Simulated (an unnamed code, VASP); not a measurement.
**MnO2 in VASP and in the unnamed code**

INCAR

```
  PREC = Accurate
  ENCUT = 520
  EDIFF = 1E-7
  ISMEAR = 0
  SIGMA = 0.1
  LREAL = False
  LASPH = True
  NELM = 150
  ALGO = Normal
  ISIF = 2
  LWAVE = False
  LCHARG = True
  ISPIN = 2
  MAGMOM = 3.46 2.74 2.74 0.13 0 0 0 0 0.13
  LORBIT = 11
  LMAXMIX = 4
  GGA = PE
  IVDW = 12
  LELF = True
  LVHAR = True
  NBANDS = 52
```

File KPOINTS:

```
Automatic mesh
0
Gamma
  4 4 4
```

Contents of POSCAR:

```
MnO2
1.0
    2.5828603165     -4.2580213335     -0.0102624880
    2.5828603165      4.2580213335     -0.0102624880
   -1.8161368425      0.0000000000      4.8697628481
Mn O
3 6
Direct
    0.0000000000      0.0000000000      0.0000000000
    0.3345324902      0.6654675098      0.0000000000
    0.6654675098      0.3345324902      0.0000000000
    0.6978116884      0.6978116884      0.2225932211
    0.5917953875      0.9204518493      0.8044929963
    0.9204518493      0.5917953875      0.8044929963
    0.0795481507      0.4082046125      0.1955070037
    0.4082046125      0.0795481507      0.1955070037
    0.3021883116      0.3021883116      0.7774067789
```

Input for the unnamed code:

```yaml
crystal:
  lattice:
    - [2.5828603165, -4.2580213335, -0.010262488]
    - [2.5828603165, 4.2580213335, -0.010262488]
    - [-1.8161368425, 0.0, 4.8697628481]
  atoms:
    - { symbol: Mn, position: [0.0, 0.0, 0.0], spin: 3.46 }
    - { symbol: Mn, position: [0.3345324902, 0.6654675098, 0.0], spin: 2.74 }
    - { symbol: Mn, position: [0.6654675098, 0.3345324902, 0.0], spin: 2.74 }
    - { symbol: O, position: [0.6978116884, 0.6978116884, 0.2225932211], spin: 0.13 }
    - { symbol: O, position: [0.5917953875, 0.9204518493, 0.8044929963] }
    - { symbol: O, position: [0.9204518493, 0.5917953875, 0.8044929963] }
    - { symbol: O, position: [0.0795481507, 0.4082046125, 0.1955070037] }
    - { symbol: O, position: [0.4082046125, 0.0795481507, 0.1955070037] }
    - { symbol: O, position: [0.3021883116, 0.3021883116, 0.7774067789], spin: 0.13 }
basis:
  ecutwfc: 420
kpoints:
  mp_grid: { grid: [4, 4, 4] }
hamiltonian:
  xc: pbe
  dispersion: d3bj
scf:
  occupations: { method: gaussian, width: 0.1 }
  lower_state_search: "off"
output:
  forces: true
  stress: true
  eigenvalues: true
  populations: true
magnetization:
  spin_polarized: true
```

Alike in both runs: task single point; functional PBE; dispersion D3(BJ); k mesh 4 × 4 × 4; occupations gaussian, width 0.1 eV; collinear spin.

|  | VASP | unnamed code |
| --- | --- | --- |
| version | VASP 6.6.1 | unnamed code |
| potentials or method | VASP PAW PBE potentials, release 64 (Mn_pv, O), cutoff 520 eV | scalar-relativistic, plane waves, PAW |
| valence electrons in the cell | 75 | 81 |

VASP gave:

| Item | Value |
| --- | --- |
| gap on the k mesh at the Fermi level (eV) | 0.65 |
| least direct gap on the mesh (eV) | 0.81 |
| pressure (GPa) | -5.9 |
| traceless stress, the component that is largest in VASP (GPa) | 4.68 |
| rms of the force components (eV/Å) | 0.654 |
| net moment per atom (μB) | 1.00 |
| size of the moment on the site where the two differ most (μB) | 3.02 |

Question: Which values does the unnamed code return?

Answer: gap on the k mesh at the Fermi level (eV): 0.67; least direct gap on the mesh (eV): 0.82; pressure (GPa): -6.7; traceless stress, the component that is largest in VASP (GPa): 4.44; rms of the force components (eV/Å): 0.668; net moment per atom (μB): 1.00; size of the moment on the site where the two differ most (μB): 2.65.

Site moments also hang on the region over which each program counts them. Atom by atom the forces differ by 0.043 eV/Å (rms over components). VASP's potentials hold 75 valence electrons a cell and the unnamed code's 81, so a difference there can come from the potentials and not from the codes.

How long it took:

- unnamed code: 11 s of wall time on 2 threads of an Intel Xeon Platinum 8375C (Ice Lake), started by `dft run input.yaml --threads 2 --pin off --max-ram 5120MiB --backend cpu --events-out ev --progress --plain --runs-dir out`.

Each time is that of a single run on a shared host, so it is rough. A run may also have computed things that aren't shown. The unnamed code was a development build.
